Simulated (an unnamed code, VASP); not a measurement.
## ScAl2: VASP beside the unnamed code

The input POSCAR:

```
ScAl2
1.0
    0.0000000000      3.7932976860      3.7932976860
    3.7932976860      0.0000000000      3.7932976860
    3.7932976860      3.7932976860      0.0000000000
Sc Al
2 4
Direct
    0.5000000000      0.5000000000      0.5000000000
    0.7500000000      0.7500000000      0.7500000000
    0.1250000000      0.1250000000      0.1250000000
    0.6250000000      0.1250000000      0.1250000000
    0.1250000000      0.6250000000      0.1250000000
    0.1250000000      0.1250000000      0.6250000000
```

The input INCAR.step1:

```
  PREC = Accurate
  ENCUT = 520
  ISMEAR = 0
  SIGMA = 0.1
  LREAL = F
  LASPH = T
  NELM = 100
  NBANDS = 26
  GGA = PE
  ALGO = Normal
  EDIFF = 1E-4
  LWAVE = T
  LCHARG = F
```

INCAR.step2

```
  PREC = Accurate
  ENCUT = 520
  EDIFF = 1E-6
  ISMEAR = 0
  SIGMA = 0.1
  LREAL = F
  LASPH = T
  NELM = 100
  ALGO = Normal
  ISIF = 2
  LWAVE = F
  LCHARG = T
  METAGGA = R2SCAN
  LMIXTAU = T
  LELF = T
  LVHAR = T
  NBANDS = 26
  ISTART = 1
```

Contents of KPOINTS:

```
Automatic mesh
0
Gamma
  8 8 8
```

Input for the unnamed code:

```yaml
crystal:
  lattice:
    - [0.0, 3.793297686, 3.793297686]
    - [3.793297686, 0.0, 3.793297686]
    - [3.793297686, 3.793297686, 0.0]
  atoms:
    - { symbol: Sc, position: [0.5, 0.5, 0.5] }
    - { symbol: Sc, position: [0.75, 0.75, 0.75] }
    - { symbol: Al, position: [0.125, 0.125, 0.125] }
    - { symbol: Al, position: [0.625, 0.125, 0.125] }
    - { symbol: Al, position: [0.125, 0.625, 0.125] }
    - { symbol: Al, position: [0.125, 0.125, 0.625] }
basis:
  ecutwfc: 500
kpoints:
  mp_grid: { grid: [8, 8, 8] }
  band_path:
    path:
      - [[0.0, 0.0, 0.0], [0.5, 0.0, 0.5], [0.625, 0.25, 0.625]]
      - [[0.375, 0.375, 0.75], [0.0, 0.0, 0.0], [0.5, 0.5, 0.5], [0.5, 0.25, 0.75], [0.5, 0.0, 0.5]]
    npoints: 14
hamiltonian:
  xc: r2scan
scf:
  occupations: { method: gaussian, width: 0.1 }
  n_extra_bands: 15
output:
  forces: true
  stress: true
  eigenvalues: true
  populations: true
  dos: { projected: true, de: 0.02, nscf_kmesh: { grid: [12, 12, 12] } }
  bader: true
  write_density: true
  write_potential: true
  elf: true
  volumetric_format: npy
```

Alike in both runs: task single point; functional r2SCAN; k mesh 8 × 8 × 8; occupations gaussian, width 0.1 eV; no spin polarisation.

|  | VASP | unnamed code |
| --- | --- | --- |
| version | VASP 6.6.1 | unnamed code |
| potentials or method | VASP PAW PBE potentials, release 64 (Sc_sv, Al), cutoff 520 eV | scalar-relativistic, plane waves, PAW |
| valence electrons in the cell | 34 | 34 |

```tsv
	VASP	unnamed code	unnamed code less VASP
gap on the k mesh at the Fermi level (eV)	none	none	-
pressure (GPa)	-1.1	-1.1	0.00
```

VASP's potentials were made for PBE, not for r2SCAN. A gap of «none» marks a metal or a gap that the smearing closes.

Time and hardware:

- unnamed code: 65 s of wall time on 1 thread of an Intel Xeon Platinum 8375C (Ice Lake), started by `dft run input.yaml --threads 1 --pin off --max-ram 2560MiB --backend cpu --events-out ev --progress --plain --runs-dir out`.

Each time is that of a single run on a host shared with other jobs, which can slow it. A run may also have computed things that aren't shown. The unnamed code was a development build. These times show the scale of the cost.
